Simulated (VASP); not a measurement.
# ScAlN2 (P6_3/mmc) in VASP: single point with PBE

Aim: the single point of ScAlN2 with PBE.

Everything below comes from runs of VASP 6.6.1. Logs are shortened: lines on timing, memory, paths and dates and some standing lists are left out, and cuts for length are marked.

### Step 1. The cell of the first run

The structure is hexagonal, space group P6_3/mmc (No. 194). The conventional cell has a = 2.986 Å, b = 2.986 Å, c = 10.521 Å, α = 90.00°, β = 90.00°, γ = 120.00°. Within 3.0 Å of Sc (site symmetry -6m2) lie 6 N at 2.24 Å and 2 Al at 2.63 Å and 6 Sc at 2.99 Å. Within 2.8 Å of Al (site symmetry -3m) lie 6 N at 2.10 Å and 2 Sc at 2.63 Å. Within 3.0 Å of N (site symmetry 3m) lie 3 Al at 2.10 Å and 3 Sc at 2.24 Å and 10 N at 2.87 to 2.99 Å.

The cell was generated, and may not be a known phase.

### Step 2. Single point, PBE

File INCAR:

```
PREC     = Accurate       # precision mode
ENCUT    = 600            # plane-wave cutoff, eV
EDIFF    = 1E-6           # SCF threshold, eV
ISMEAR   = 0              # smearing method
SIGMA    = 0.15           # smearing width, eV
LREAL    = F              # projectors in reciprocal space
LASPH    = T              # aspherical terms in the spheres
NELM     = 120            # most SCF steps
ALGO     = Normal         # electronic algorithm
ISIF     = 2              # what is computed and relaxed
LWAVE    = F              # write WAVECAR
LCHARG   = F              # write CHGCAR
GGA      = PE             # functional
NBANDS   = 34             # bands
GGA_COMPAT= F
```

File KPOINTS:

```
regular mesh
0
Gamma
  3 3 2
```

File POSCAR:

```
ScAlN2
1.0
    2.9861672407      0.0000000000      0.0000000000
   -1.4930836204      2.5860966904      0.0000000000
    0.0000000000      0.0000000000     10.5213493392
Sc Al N
2 2 4
Direct
    0.0000000000      0.0000000000      0.2500000000
    0.0000000000      0.0000000000      0.7500000000
    0.0000000000      0.0000000000      0.0000000000
    0.0000000000      0.0000000000      0.5000000000
    0.3333333333      0.6666666667      0.3863809375
    0.3333333333      0.6666666667      0.1136190625
    0.6666666667      0.3333333333      0.6136190625
    0.6666666667      0.3333333333      0.8863809375
```

Potentials or basis: VASP PAW PBE potentials, release 64 (Sc_sv, Al, N).

The run is started by

```console
cat potpaw_PBE.64/Sc_sv/POTCAR potpaw_PBE.64/Al/POTCAR potpaw_PBE.64/N/POTCAR > POTCAR
mpirun -np 1 vasp_std > vasp.out
```

OUTCAR:

```text
PREC = Accurate
   ENCUT = 600
   EDIFF = 1E-6
   ISMEAR = 0
   LREAL = F
   LASPH = T
   NELM = 120
   ISIF = 2
   GGA = PE

 ion  position               nearest neighbor table
   1  0.000  0.000  0.250-   5 2.24   6 2.24   5 2.24   6 2.24   5 2.24   6 2.24   3 2.63   4 2.63

   2  0.000  0.000  0.750-   7 2.24   8 2.24   7 2.24   8 2.24   7 2.24   8 2.24   3 2.63   4 2.63

   3  0.000  0.000  0.000-   6 2.10   8 2.10   8 2.10   6 2.10   8 2.10   6 2.10   1 2.63   2 2.63

   4  0.000  0.000  0.500-   5 2.10   7 2.10   7 2.10   5 2.10   7 2.10   5 2.10   1 2.63   2 2.63

   5  0.333  0.667  0.386-   4 2.10   4 2.10   4 2.10   1 2.24   1 2.24   1 2.24
   6  0.333  0.667  0.114-   3 2.10   3 2.10   3 2.10   1 2.24   1 2.24   1 2.24
   7  0.667  0.333  0.614-   4 2.10   4 2.10   4 2.10   2 2.24   2 2.24   2 2.24
   8  0.667  0.333  0.886-   3 2.10   3 2.10   3 2.10   2 2.24   2 2.24   2 2.24

  LATTYP: Found a hexagonal cell.
 ALAT       =     2.9861672407
 C/A-ratio  =     3.5233623877

  Lattice vectors:

 A1 = (   2.9861672407,   0.0000000000,   0.0000000000)
 A2 = (  -1.4930836204,   2.5860966904,   0.0000000000)
 A3 = (   0.0000000000,   0.0000000000,  10.5213493392)

Analysis of symmetry for initial positions (statically):
=====================================================================
 Subroutine PRICEL returns:
 Original cell was already a primitive cell.

 Routine SETGRP: Setting up the symmetry group for a
 hexagonal supercell.

 Subroutine GETGRP returns: Found 24 space group operations
 (whereof 12 operations were pure point group operations)
 out of a pool of 24 trial point group operations.

The static configuration has the point symmetry D_3d.
 The point group associated with its full space group is D_6h.

Analysis of symmetry for dynamics (positions and initial velocities):
=====================================================================
 Subroutine PRICEL returns:
 Original cell was already a primitive cell.

 Routine SETGRP: Setting up the symmetry group for a
 hexagonal supercell.

 Subroutine GETGRP returns: Found 24 space group operations
 (whereof 12 operations were pure point group operations)
 out of a pool of 24 trial point group operations.

The dynamic configuration has the point symmetry D_3d.
 The point group associated with its full space group is D_6h.

 Subroutine INISYM returns: Found 24 space group operations
 (whereof 12 operations are pure point group operations),
[... 94 lines left out ...]
   NFREE  =      0    steps in history (QN), initial steepest desc. (CG)
   ISIF   =      2    stress and relaxation
   ISYM   =      2    0-nonsym 1-usesym 2-fastsym
   POTIM  = 0.5000    time-step for ionic-motion
   TEBEG  =    0.0;   TEEND  =   0.0 temperature during run
   PSTRESS=    0.0 pullay stress
   NELECT =      48.0000    total number of electrons
   NUPDOWN=      -1.0000    fix difference up-down
   EMIN   =  10.00;   EMAX   =-10.00  energy-range for DOS
   EFERMI =   0.00;   METHOD = LEGACY
   ISMEAR =     0;   SIGMA  =   0.15  broadening in eV -4-tet -1-fermi 0-gaus
   EFERMI_NEDOS =   21; number of points for ismear=-14 and -15
   IALGO  =     38    algorithm
   IMIX   =      4    mixing-type and parameters
     AMIX     =   0.40;   BMIX     =  1.00
     AMIX_MAG =   1.60;   BMIX_MAG =  1.00
  volume/ion in A,a.u.               =      10.16        68.54
  Fermi-wavevector in a.u.,A,eV,Ry     =   1.373658  2.595836 25.673309  1.886935
  Thomas-Fermi vector in A             =   2.499155
   LORBIT       =      0    0 simple, 1 ext, 2 COOP (PROOUT), +10 PAW based schemes
   GGA     = PE    functional components
   LHFCALC =     F    Hartree Fock is set to
   AEXX    =    0.0000 exact exchange contribution
   IVDW    =     0    specifies the selected vdW correction
   LEPSILON=     F    determine dielectric tensor
   LRPA    =     F    only Hartree local field effects (RPA)
 non-spin polarized calculation
 Gauss-broadening in eV      SIGMA  =   0.15
  energy-cutoff  :      600.00
  volume of cell :       81.25
 maximum number of plane-waves:      2760
 NGX is ok and might be reduce to    24

 number of electron      48.0000013 magnetization

 Free energy of the ion-electron system (eV)
  ---------------------------------------------------
  ext. energy  EPLUGINS =         0.00000000
  ---------------------------------------------------
  free energy    TOTEN  =       -62.50651792 eV

  energy without entropy =      -62.50651776  energy(sigma->0) =      -62.50651784

 E-fermi :   7.7149     XC(G=0): -11.8737

 val. band max:        7.2170025602   @ k =   0.0000   0.0000   0.0000
 cond. band min:       8.2503507052   @ k =   0.3333   0.0000   0.0000
 fundamental gap:      1.0333481451
 Fermi energy:         7.7148955177

 k-point     1 :       0.0000    0.0000    0.0000
  band No.  band energies     occupation
      1     -41.2326      2.00000
      2     -41.2325      2.00000
      3     -20.0167      2.00000
      4     -20.0062      2.00000
      5     -19.5683      2.00000
      6     -19.5683      2.00000
[... 211 lines left out ...]
     33      13.3808      0.00000
     34      13.3808      0.00000

------------------------ aborting loop because EDIFF is reached ----------------------------------------

  FORCE on cell =-STRESS in cart. coord.  units (eV):
  Direction    XX          YY          ZZ          XY          YZ          ZX
  --------------------------------------------------------------------------------------
  -------------------------------------------------------------------------------------
  Total        0.2286690      0.2286690      0.3106479     -0.0000000      0.0000000      0.0000000
  in kB        4.5090767      4.5090767      6.1255999     -0.0000000      0.0000000      0.0000000
  external PRESSURE =       5.0479178 kB  Pullay stress =       0.0000000 kB

 VOLUME and BASIS-vectors are now :
 -----------------------------------------------------------------------------
  energy-cutoff  :      600.00
  volume of cell :       81.25
      direct lattice vectors                 reciprocal lattice vectors
     2.986167241  0.000000000  0.000000000     0.334877426  0.193341572  0.000000000
    -1.493083620  2.586096690  0.000000000     0.000000000  0.386683144  0.000000000
     0.000000000  0.000000000 10.521349339     0.000000000  0.000000000  0.095044843

 POSITION                                       TOTAL-FORCE (eV/Angst)
 -----------------------------------------------------------------------------------
      0.00000      0.00000      2.63034         0.000000      0.000000     -0.000000
      0.00000      0.00000      7.89101        -0.000000      0.000000     -0.000000
      0.00000      0.00000      0.00000         0.000000      0.000000     -0.000000
      0.00000      0.00000      5.26067         0.000000      0.000000     -0.000000
     -0.00000      1.72406      4.06525         0.000000     -0.000000      0.068569
     -0.00000      1.72406      1.19543         0.000000     -0.000000     -0.068569
      1.49308      0.86203      6.45610        -0.000000      0.000000     -0.068569
      1.49308      0.86203      9.32592        -0.000000      0.000000      0.068569
 -----------------------------------------------------------------------------------
    total drift:                               -0.000000      0.000000      0.000000

  FREE ENERGIE OF THE ION-ELECTRON SYSTEM (eV)
  ---------------------------------------------------
  free  energy   TOTEN  =       -62.5065179242 eV

  energy  without entropy=      -62.5065177645  energy(sigma->0) =      -62.50651784
```

OSZICAR:

```text
N       E                     dE             d eps       ncg     rms          rms(c)
DAV:   1     0.668314531926E+03    0.66831E+03   -0.23043E+04   408   0.164E+03
DAV:   2     0.329782424757E+02   -0.63534E+03   -0.61319E+03   416   0.532E+02
DAV:   3    -0.696545401117E+02   -0.10263E+03   -0.94324E+02   676   0.187E+02
DAV:   4    -0.756985595710E+02   -0.60440E+01   -0.59977E+01   666   0.483E+01
DAV:   5    -0.757928015940E+02   -0.94242E-01   -0.94113E-01   648   0.714E+00    0.235E+01
DAV:   6    -0.624856916490E+02    0.13307E+02   -0.59509E+01   640   0.539E+01    0.912E+00
DAV:   7    -0.626434666369E+02   -0.15777E+00   -0.67350E+00   640   0.208E+01    0.720E+00
DAV:   8    -0.625268643362E+02    0.11660E+00   -0.55329E-01   648   0.865E+00    0.165E+00
DAV:   9    -0.625108475651E+02    0.16017E-01   -0.88299E-02   664   0.269E+00    0.581E-01
DAV:  10    -0.625067632257E+02    0.40843E-02   -0.13858E-02   632   0.757E-01    0.269E-01
DAV:  11    -0.625065709177E+02    0.19231E-03   -0.34973E-03   626   0.729E-01    0.102E-01
DAV:  12    -0.625065123057E+02    0.58612E-04   -0.48244E-04   632   0.236E-01    0.174E-02
DAV:  13    -0.625065183629E+02   -0.60571E-05   -0.29898E-05   612   0.457E-02    0.612E-03
DAV:  14    -0.625065179242E+02    0.43864E-06   -0.22203E-06   448   0.116E-02
   1 F= -.62506518E+02 E0= -.62506518E+02  d E =-.159759E-06
```

It took 30 s on 1 thread of Intel Xeon 8481C, shared host; peak memory 0.21 GiB.

Results:

```yaml
Free_energy: -62.5065 eV
Pressure: 0.5 GPa
Largest_force: 0.069 eV/Å
Band_gap_on_the_k_mesh: 1.03 eV (least direct gap 1.60 eV)
```

Forces in eV/Å, atoms in the order of the input:
```
Sc   0.000  0.000  0.000
Sc   0.000  0.000  0.000
Al   0.000  0.000  0.000
Al   0.000  0.000  0.000
N    0.000  0.000  0.069
N    0.000  0.000 -0.069
N    0.000  0.000 -0.069
N    0.000  0.000  0.069
```

Caveat: the k points lie up to 0.81 Å⁻¹ apart, too coarse for converged energies, forces and pressures.
